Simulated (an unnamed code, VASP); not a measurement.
## RbBr: VASP beside the unnamed code

```xyz
2
Lattice="0.0000 3.4560 3.4560 3.4560 0.0000 3.4560 3.4560 3.4560 0.0000" Properties=species:S:1:pos:R:3 pbc="T T T"
Rb    0.0000    0.0000    0.0000
Br    3.4560    3.4560    3.4560
```

Change from the starting cell: volume scaled by 1, PAW files.

Alike in both runs: task electric field gradients; functional r2SCAN; k mesh 7 × 7 × 7; occupations fermi-dirac, width 0.03 eV; no spin polarisation.

|  | VASP | unnamed code |
| --- | --- | --- |
| version | VASP 6.6.1 | unnamed code |
| potentials or method | VASP PAW PBE potentials, release 64 (Rb_sv, Br) | PAW with the unnamed code's default frozen-core files, scalar-relativistic |
| plane-wave cutoff (eV) | 520 | 500 |
| valence electrons in the cell | 16 | 16 |

```tsv
	VASP	unnamed code	unnamed code less VASP
gap on the k mesh at the Fermi level (eV)	4.90	4.90	0.000
pressure (GPa)	0.1	0.1	-0.02
```

VASP's potentials were made for PBE, not for r2SCAN.

How long it took:

|  | VASP | unnamed code |
| --- | --- | --- |
| wall time | not given | 5.7 s |
| run on | 1 core | 1 thread |
| processor | Intel Xeon 6975P-C (Granite Rapids) | Intel Xeon Platinum 8488C (Sapphire Rapids) |
| launch command | `mpirun -np 1 vasp_std > vasp.out` | `dft run input.yaml --threads 1 --pin off --max-ram 2048MiB --backend cpu --events-out ev --progress --plain --runs-dir out` |

Each time is that of a single run on a shared host, so it is rough. A time includes anything else that the run computed. The unnamed code was a development build.
